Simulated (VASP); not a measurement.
Runs of VASP 6.6.1 on YN2. The structure is that of space group P6/mmm (No. 191), or close to it. The cells are those of the table. 

```tsv
task	cell	k mesh	cutoff (eV)	gap on the mesh (eV)	pressure (GPa)
relaxation of shape and atoms at fixed volume	relaxed from a = 3.428, b = 3.428, c = 3.164 Å, angles 90.0, 90.0, 120.0°, 3 atoms	10 × 10 × 10	600	none	3.6
single point	a = 3.474, b = 3.474, c = 3.207 Å, angles 90.0, 90.0, 120.0°, 3 atoms	10 × 10 × 10	520	none	(a)
single point	a = 3.455, b = 3.455, c = 3.176 Å, angles 90.0, 90.0, 120.0°, 3 atoms	10 × 10 × 6	520	none	-0.1
single point	a = 3.428, b = 3.428, c = 3.164 Å, angles 90.0, 90.0, 120.0°, 3 atoms	10 × 10 × 10	520	none	3.8
single point	a = 3.451, b = 3.421, c = 3.185 Å, angles 90.0, 90.0, 119.1°, 3 atoms	10 × 10 × 10	520	none	0.0
relaxation of shape and atoms at fixed volume	relaxed from a = 3.404, b = 3.404, c = 3.142 Å, angles 90.0, 90.0, 120.0°, 3 atoms	10 × 10 × 10	600	none	7.8
single point	a = 3.404, b = 3.404, c = 3.143 Å, angles 90.0, 90.0, 120.0°, 3 atoms	10 × 10 × 10	520	none	8.0
single point	a = 3.451, b = 3.451, c = 3.185 Å, angles 90.0, 90.0, 120.0°, 3 atoms	10 × 10 × 10	520	none	0.0
```

Alike in all rows: level PBEsol; potentials or basis VASP PAW PBE potentials, release 64 (Y_sv, N); no spin polarisation; smearing gaussian 0.05 eV.

**Question.** Estimate the missing entries.

**Answer.** (a) -3.5.

Caveats: the PAW data sets were made with another functional, which shifts forces and pressure a little; the relaxation stopped at its first step, so nothing moved (at least some runs); the cell stands under pressure (at least some runs); the cell stands under tension (at least some runs).

A k mesh can miss the band edges, and the runs leave out spin-orbit coupling on Y.

A gap of «none» marks levels without a gap at the run's occupations.

Wall-clock times with 3 atoms in the input: PBEsol cell relaxation (2 runs), 77 to 94 s each; PBEsol single point (6 runs), 76 s to 4 min each. They ran on one MPI rank of Intel Xeon 8259CL. Launch command: `mpirun -np 1 vasp_std > vasp.out`. This isn't a like-for-like benchmark. The hosts were shared with other jobs, which can slow a run.
